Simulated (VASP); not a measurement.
# Ir (Pm-3m) in VASP: notebook

Runs on Ir. Level: PBE. Tasks: electric field gradients.

All numbers are computed with VASP 6.6.1; they aren't measurements. Logs are shortened: lines on timing, memory, paths and dates and some standing lists are left out, and cuts for length are marked.

### Step 1. The cell of the first run

Symmetry: Pm-3m, No. 221, cubic system. Conventional cell: a = 2.570 Å, b = 2.570 Å, c = 2.570 Å, α = 90.00°, β = 90.00°, γ = 90.00°. Ir (site symmetry m-3m) has 6 Ir at 2.57 Å within 3.4 Å.

### Step 2. Electric field gradients, PBE

INCAR reads:

```
SYSTEM = Ir
ALGO = Normal
EDIFF = 1E-8
ENCUT = 400
GGA = PE
GGA_COMPAT = .False.
ISIF = 2
ISMEAR = -1
LASPH = .True.
LCHARG = .False.
LEFG = .True.
LREAL = .False.
LWAVE = .False.
NBANDS = 10
NELM = 120
PREC = Accurate
SIGMA = 0.05
```

KPOINTS reads:

```
k-points
0
Gamma
  14 14 14
  0 0 0
```

POSCAR reads:

```
Ir
1.0
    2.5699655024      0.0000000000      0.0000000000
    0.0000000000      2.5699655024      0.0000000000
    0.0000000000      0.0000000000      2.5699655024
Ir
1
Direct
    0.0000000000      0.0000000000      0.0000000000
```

Potentials or basis: VASP PAW PBE potentials, release 64 (Ir).

The run is started by

```console
> cat potpaw_PBE.64/Ir/POTCAR > POTCAR
> mpirun -np 1 vasp_std > vasp.out
```

OUTCAR:

```text
SYSTEM = Ir
   EDIFF = 1E-8
   ENCUT = 400
   GGA = PE
   ISIF = 2
   ISMEAR = -1
   LASPH = .True.
   LREAL = .False.
   NELM = 120
   PREC = Accurate

 ion  position               nearest neighbor table
   1  0.000  0.000  0.000-

  LATTYP: Found a simple cubic cell.
 ALAT       =     2.5699655024

  Lattice vectors:

 A1 = (   2.5699655024,   0.0000000000,   0.0000000000)
 A2 = (   0.0000000000,   2.5699655024,   0.0000000000)
 A3 = (   0.0000000000,   0.0000000000,   2.5699655024)

Analysis of symmetry for initial positions (statically):
=====================================================================
 Subroutine PRICEL returns:
 Original cell was already a primitive cell.

 Routine SETGRP: Setting up the symmetry group for a
 simple cubic supercell.

 Subroutine GETGRP returns: Found 48 space group operations
 (whereof 48 operations were pure point group operations)
 out of a pool of 48 trial point group operations.

The static configuration has the point symmetry O_h .

Analysis of symmetry for dynamics (positions and initial velocities):
=====================================================================
 Subroutine PRICEL returns:
 Original cell was already a primitive cell.

 Routine SETGRP: Setting up the symmetry group for a
 simple cubic supercell.

 Subroutine GETGRP returns: Found 48 space group operations
 (whereof 48 operations were pure point group operations)
 out of a pool of 48 trial point group operations.

The dynamic configuration has the point symmetry O_h .

 Subroutine INISYM returns: Found 48 space group operations
 (whereof 48 operations are pure point group operations),
 and found     1 'primitive' translations

----------------------------------------------------------------------------------------

                                     Primitive cell

  volume of cell :      16.9739

  direct lattice vectors                    reciprocal lattice vectors
     2.569965502  0.000000000  0.000000000     0.389110281  0.000000000  0.000000000
     0.000000000  2.569965502  0.000000000     0.000000000  0.389110281  0.000000000
     0.000000000  0.000000000  2.569965502     0.000000000  0.000000000  0.389110281

  length of vectors
     2.569965502  2.569965502  2.569965502     0.389110281  0.389110281  0.389110281

  position of ions in fractional coordinates (direct lattice)
     0.000000000  0.000000000  0.000000000

  ion indices of the primitive-cell ions
   primitive index   ion index
                 1           1

----------------------------------------------------------------------------------------

 KPOINTS: k-points

Automatic generation of k-mesh.
 Grid dimensions read from file:
 generate k-points for:   14   14   14

 Generating k-lattice:

  Cartesian coordinates                     Fractional coordinates (reciprocal lattice)
     0.027793592  0.000000000  0.000000000     0.071428571  0.000000000  0.000000000
     0.000000000  0.027793592  0.000000000     0.000000000  0.071428571  0.000000000
     0.000000000  0.000000000  0.027793592     0.000000000  0.000000000  0.071428571

  Length of vectors
     0.027793592  0.027793592  0.027793592

  Shift w.r.t. Gamma in fractional coordinates (k-lattice)
     0.000000000  0.000000000  0.000000000

 Subroutine IBZKPT returns following result:
 ===========================================

 Found    120 irreducible k-points:

 Following reciprocal coordinates:
            Coordinates               Weight
  0.000000  0.000000  0.000000      1.000000
  0.071429  0.000000  0.000000      6.000000
  0.142857  0.000000  0.000000      6.000000
  0.214286  0.000000  0.000000      6.000000
  0.285714  0.000000  0.000000      6.000000
  0.357143  0.000000  0.000000      6.000000
[... 16 lines left out ...]
  0.285714  0.214286  0.000000     24.000000
  0.357143  0.214286  0.000000     24.000000
 [... further k-points ...]
   k-points           NKPTS =    120   k-points in BZ     NKDIM =    120   number of bands    NBANDS=     10
   number of dos      NEDOS =    301   number of ions     NIONS =      1
   total plane-waves  NPLWV =   5832
   dimension x,y,z NGX =    18 NGY =   18 NGZ =   18
   dimension x,y,z NGXF=    36 NGYF=   36 NGZF=   36
   ions per type =               1
   NGX,Y,Z   is equivalent  to a cutoff of  11.64, 11.64, 11.64 a.u.
   NGXF,Y,Z  is equivalent  to a cutoff of  23.29, 23.29, 23.29 a.u.
 SYSTEM =  Ir
   PREC   = accura    normal or accurate (medium, high low for compatibility)
   ISTART =      0    job   : 0-new  1-cont  2-samecut
   ICHARG =      2    charge: 1-file 2-atom 10-const
   ISPIN  =      1    spin polarized calculation?
   LNONCOLLINEAR =      F non collinear calculations
   LSORBIT =      F    spin-orbit coupling
   LASPH  =      T    aspherical Exc in radial PAW
   ENCUT  =  400.0 eV  29.40 Ry    5.42 a.u.   4.19  4.19  4.19*2*pi/ulx,y,z
   NELM   =    120;   NELMIN=  2; NELMDL= -5     # of ELM steps
   EDIFF  = 0.1E-07   stopping-criterion for ELM
   LREAL  =      F    real-space projection
   EDIFFG = 0.1E-06   stopping-criterion for IOM
   NSW    =      0    number of steps for IOM
   IBRION =     -1    ionic relax: 0-MD 1-quasi-New 2-CG
   NFREE  =      0    steps in history (QN), initial steepest desc. (CG)
   ISIF   =      2    stress and relaxation
   ISYM   =      2    0-nonsym 1-usesym 2-fastsym
   POTIM  = 0.5000    time-step for ionic-motion
   TEBEG  =    0.0;   TEEND  =   0.0 temperature during run
   PSTRESS=    0.0 pullay stress
   NELECT =       9.0000    total number of electrons
   NUPDOWN=      -1.0000    fix difference up-down
   EMIN   =  10.00;   EMAX   =-10.00  energy-range for DOS
   EFERMI =   0.00;   METHOD = LEGACY
   ISMEAR =    -1;   SIGMA  =   0.05  broadening in eV -4-tet -1-fermi 0-gaus
   EFERMI_NEDOS =   21; number of points for ismear=-14 and -15
   IALGO  =     38    algorithm
   IMIX   =      4    mixing-type and parameters
     AMIX     =   0.40;   BMIX     =  1.00
     AMIX_MAG =   1.60;   BMIX_MAG =  1.00
  volume/ion in A,a.u.               =      16.97       114.55
  Fermi-wavevector in a.u.,A,eV,Ry     =   1.325038  2.503959 23.888103  1.755726
  Thomas-Fermi vector in A             =   2.454529
   LORBIT       =      0    0 simple, 1 ext, 2 COOP (PROOUT), +10 PAW based schemes
   GGA     = PE    functional components
   LHFCALC =     F    Hartree Fock is set to
   AEXX    =    0.0000 exact exchange contribution
   IVDW    =     0    specifies the selected vdW correction
   LEPSILON=     F    determine dielectric tensor
   LRPA    =     F    only Hartree local field effects (RPA)
 non-spin polarized calculation
  energy-cutoff  :      400.00
  volume of cell :       16.97
 maximum number of plane-waves:       320
 NGX is ok and might be reduce to    18
   NGX =  9   NGY =  9   NGZ =  9

 number of electron       9.0000000 magnetization

 Free energy of the ion-electron system (eV)
  ---------------------------------------------------
  ext. energy  EPLUGINS =         0.00000000
  ---------------------------------------------------
  free energy    TOTEN  =        -7.87440414 eV

  energy without entropy =       -7.86366376  energy(sigma->0) =       -7.86903395

 E-fermi :   7.4493     XC(G=0): -12.7521

 val. band max:        7.4448106982   @ k =   0.5000   0.0714   0.0000
 cond. band min:       7.5032180065   @ k =   0.2143   0.0000   0.0000
 fundamental gap:      0.0584073084
 Fermi energy:         7.4493211289

 k-point     1 :       0.0000    0.0000    0.0000
  band No.  band energies     occupation
      1      -1.6529      2.00000
      2       1.5066      2.00000
      3       1.5066      2.00000
      4       8.7248      0.00000
      5       8.7248      0.00000
      6       8.7248      0.00000
      7      23.0292      0.00000
      8      23.0292      0.00000
      9      23.0292      0.00000
     10      28.9559      0.00000

 k-point     2 :       0.0714    0.0000    0.0000
  band No.  band energies     occupation
      1      -1.4955      2.00000
      2       1.5394      2.00000
      3       1.6588      2.00000
      4       8.5521      0.00000
      5       8.5521      0.00000
      6       8.7380      0.00000
      7      22.0084      0.00000
      8      23.3252      0.00000
      9      23.3252      0.00000
     10      29.6164      0.00000
[... 274 lines left out ...]
 k-point    24 :       0.3571    0.2143    0.0000
  band No.  band energies     occupation
      1       1.6387      2.00000
      2       3.0420      2.00000
      3       4.3462      2.00000
      4       6.5999      2.00000
      5       7.1875      1.98941
      6       7.8398      0.00081
      7      15.7881      0.00000
      8      21.9296      0.00000
      9      25.9366      0.00000
     10      29.8241      0.00000

 [... further k-points ...]
[... 5 lines left out ...]
  --------------------------------------------------------------------------------------
  -------------------------------------------------------------------------------------
  Total        0.0273422      0.0273422      0.0273422     -0.0000000     -0.0000000      0.0000000
  in kB        2.5808489      2.5808489      2.5808489     -0.0000000     -0.0000000      0.0000000
  external PRESSURE =       2.5808489 kB  Pullay stress =       0.0000000 kB

 VOLUME and BASIS-vectors are now :
 -----------------------------------------------------------------------------
  energy-cutoff  :      400.00
  volume of cell :       16.97
      direct lattice vectors                 reciprocal lattice vectors
     2.569965502  0.000000000  0.000000000     0.389110281  0.000000000  0.000000000
     0.000000000  2.569965502  0.000000000     0.000000000  0.389110281  0.000000000
     0.000000000  0.000000000  2.569965502     0.000000000  0.000000000  0.389110281

 POSITION                                       TOTAL-FORCE (eV/Angst)
 -----------------------------------------------------------------------------------
      0.00000      0.00000      0.00000         0.000000      0.000000      0.000000
 -----------------------------------------------------------------------------------
    total drift:                                0.000000      0.000000      0.000000

  FREE ENERGIE OF THE ION-ELECTRON SYSTEM (eV)
  ---------------------------------------------------
  free  energy   TOTEN  =        -7.8744041411 eV

  energy  without entropy=       -7.8636637638  energy(sigma->0) =       -7.86903395

 Electric field gradients (V/A^2)
---------------------------------------------------------------------
 ion       V_xx      V_yy      V_zz      V_xy      V_xz      V_yz
---------------------------------------------------------------------
   1       0.000     0.000    -0.000     0.000     0.000     0.000
---------------------------------------------------------------------

 Electric field gradients after diagonalization (V/A^2)
 (convention: |V_zz| > |V_xx| > |V_yy|)
----------------------------------------------------------------------
 ion       V_xx      V_yy      V_zz     asymmetry (V_yy - V_xx)/ V_zz
----------------------------------------------------------------------
   1       0.000     0.000    -0.000       0.267
----------------------------------------------------------------------

           NMR quadrupolar parameters

 Cq : quadrupolar parameter    Cq=e*Q*V_zz/h
 eta: asymmetry parameters     (V_yy - V_xx)/ V_zz
 Q  : nuclear electric quadrupole moment in mb (millibarn)
----------------------------------------------------------------------
 ion       Cq(MHz)       eta       Q (mb)
----------------------------------------------------------------------
   1      -0.000       0.267       1.000
----------------------------------------------------------------------
```

Wall time 4.7 s (1 thread of Intel Xeon 6975P-C (Granite Rapids), shared host); peak memory 0.12 GiB.

What came out:

```
Free energy : -7.8744 eV
Pressure    : 0.3 GPa
```

Caveat: without QUAD_EFG the Cq values of the log hold for a quadrupole moment of 1 mb, not for the nuclei; spin-orbit coupling is left out, which moves the levels of the heavy elements.

### Step 3. Electric field gradients, PBE (volume scaled by 1.02)

INCAR reads:

```
  ALGO = Normal
  EDIFF = 1E-8
  ENCUT = 400
  GGA = PE
  GGA_COMPAT = False
  ISIF = 2
  ISMEAR = -1
  LASPH = True
  LCHARG = False
  LEFG = True
  LREAL = False
  LWAVE = False
  NBANDS = 10
  NELM = 120
  PREC = Accurate
  SIGMA = 0.05
```

KPOINTS reads:

```
k-points
0
Gamma
  14 14 14
```

POSCAR reads:

```
Ir
1.0
    2.5869856375      0.0000000000      0.0000000000
    0.0000000000      2.5869856375      0.0000000000
    0.0000000000      0.0000000000      2.5869856375
Ir
1
Direct
    0.0000000000      0.0000000000      0.0000000000
```

Potentials or basis: VASP PAW PBE potentials, release 64 (Ir).

The run is started by

```console
> cat potpaw_PBE.64/Ir/POTCAR > POTCAR
> mpirun -np 1 vasp_std > vasp.out
```

OUTCAR:

```text
EDIFF = 1E-8
   ENCUT = 400
   GGA = PE
   ISIF = 2
   ISMEAR = -1
   LASPH = True
   LREAL = False
   NELM = 120
   PREC = Accurate

 ion  position               nearest neighbor table
   1  0.000  0.000  0.000-

  LATTYP: Found a simple cubic cell.
 ALAT       =     2.5869856375

  Lattice vectors:

 A1 = (   2.5869856375,   0.0000000000,   0.0000000000)
[... 518 lines left out ...]
 -----------------------------------------------------------------------------------
    total drift:                               -0.000000      0.000000      0.000000

  FREE ENERGIE OF THE ION-ELECTRON SYSTEM (eV)
  ---------------------------------------------------
  free  energy   TOTEN  =        -7.8699185338 eV

  energy  without entropy=       -7.8588556914  energy(sigma->0) =       -7.86438711

 Electric field gradients (V/A^2)
---------------------------------------------------------------------
 ion       V_xx      V_yy      V_zz      V_xy      V_xz      V_yz
---------------------------------------------------------------------
   1       0.000     0.000     0.000    -0.000     0.000    -0.000
---------------------------------------------------------------------

 Electric field gradients after diagonalization (V/A^2)
 (convention: |V_zz| > |V_xx| > |V_yy|)
----------------------------------------------------------------------
 ion       V_xx      V_yy      V_zz     asymmetry (V_yy - V_xx)/ V_zz
----------------------------------------------------------------------
   1       0.000     0.000     0.000      -0.349
----------------------------------------------------------------------

           NMR quadrupolar parameters

 Cq : quadrupolar parameter    Cq=e*Q*V_zz/h
 eta: asymmetry parameters     (V_yy - V_xx)/ V_zz
 Q  : nuclear electric quadrupole moment in mb (millibarn)
----------------------------------------------------------------------
 ion       Cq(MHz)       eta       Q (mb)
----------------------------------------------------------------------
   1       0.000      -0.349       1.000
----------------------------------------------------------------------
```

It took 5.2 s on 1 thread of Intel Xeon 6975P-C (Granite Rapids), shared host; peak memory 0.13 GiB.

Results:

```yaml
Free_energy: -7.8699 eV
Pressure: -4.4 GPa
```

Levels at points of the mesh, in eV from the Fermi level:
| k point | band 2 | band 3 | band 4 | band 5 | band 6 | band 7 |
| --- | --- | --- | --- | --- | --- | --- |
| (0.00, 0.00, 0.00) | -5.78 | -5.78 | 1.23 | 1.23 | 1.23 | 15.45 |
| (0.50, 0.00, 0.00) | -5.09 | -1.41 | -1.41 | -0.82 | 1.49 | 5.69 |
| (0.50, 0.50, 0.00) | -4.58 | -0.91 | -0.91 | 3.20 | 4.48 | 4.48 |
| (0.50, 0.50, 0.50) | -4.97 | -4.97 | 3.38 | 3.38 | 9.37 | 10.55 |

Caveat: without QUAD_EFG the Cq values of the log hold for a quadrupole moment of 1 mb, not for the nuclei; spin-orbit coupling is left out, which moves the levels of the heavy elements.
